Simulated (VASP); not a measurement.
Ir:

```
Ir
1.0
     2.56997    0.00000    0.00000
     0.00000    2.56997    0.00000
     0.00000    0.00000    2.56997
Ir
1
Cartesian
  0.0000 0.0000 0.0000
```

Base run:

| Property | Result |
| --- | --- |
| Program | VASP 6.6.1 |
| Functional | PBE |
| Potentials or basis | VASP PAW PBE potentials, release 64 (Ir) |
| Cutoff | 400 eV |
| k mesh | 14 × 14 × 14 |
| Occupations | fermi-dirac, width 0.15 eV |
| Spin | no spin polarisation |

Its results: pressure 1.0 GPa.

Question: The run is repeated on the same cell with these changes: occupations from fermi-dirac, width 0.15 eV to fermi-dirac, width 0.05 eV. What comes out?

Answer: Pressure 0.3 GPa.

Of two timed runs behind this, the shorter needed 4.7 s of wall time and the longer 5.3 s, on one MPI rank of Intel Xeon 6975P-C (Granite Rapids). Launch command: `mpirun -np 1 vasp_std > vasp.out`. The hosts were shared with other jobs.
